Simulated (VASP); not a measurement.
A run of VASP 6.6.1 is set up as follows.

POSCAR

```
WS2
1.0
    1.4638412164      0.8451491203      6.5478538018
   -1.4638412164      0.8451491203      6.5478538018
    0.0000000000     -1.6902982406      6.5478538018
W S
1 2
Direct
    0.9993259061      0.9993259061      0.9993259061
    0.7453559600      0.7453559600      0.7453559600
    0.5866181338      0.5866181338      0.5866181338
```

INCAR.step1

```
SYSTEM = WS2
ALGO = Normal
EDIFF = 1E-4
ENCUT = 520
GGA = PE
ISMEAR = 0
LASPH = .TRUE.
LCHARG = .FALSE.
LREAL = .FALSE.
LWAVE = .TRUE.
NBANDS = 20
NELM = 100
PREC = Accurate
SIGMA = 0.05
```

The input INCAR.step2:

```
SYSTEM = WS2
ALGO = Normal
EDIFF = 1E-6
ENCUT = 520
ISIF = 2
ISMEAR = 0
ISTART = 1
LASPH = .TRUE.
LCHARG = .FALSE.
LMIXTAU = .TRUE.
LREAL = .FALSE.
LWAVE = .FALSE.
METAGGA = R2SCAN
NBANDS = 20
NELM = 100
PREC = Accurate
SIGMA = 0.05
```

Contents of KPOINTS:

```
k-points
0
G
  12 12 12
  0 0 0
```

Potentials or basis: VASP PAW PBE potentials, release 64 (W_sv, S).

The run is started by

```bash
$ cat potpaw_PBE.64/W_sv/POTCAR potpaw_PBE.64/S/POTCAR > POTCAR
$ cp INCAR.step1 INCAR
$ mpirun -np 1 vasp_std > vasp.out
$ cp INCAR.step2 INCAR
$ mpirun -np 1 vasp_std > vasp.out
```

**Question.** What does it give for the pressure?

**Answer.** 37.0 GPa.

**Question.** Estimate the largest force.

**Answer.** 2.420 eV/Å.

Forces on the atoms (eV/Å):
```
W    0.000  0.000 -0.001
S    0.000  0.000  2.420
S    0.000  0.000 -2.420
```

Caveat: the cell differs from its parent crystal (strain -0.080 along x and y, +0.000 along z); the stress differs along the axes, from 25 to 43 GPa; the PAW data sets were made with another functional, which shifts forces and pressure a little.

Run time: the r2SCAN single point behind this (3 atoms in its input) needed 25 min of wall time on one MPI rank of AMD EPYC 9R45 (Zen 5). The host was shared, so the time is rough.
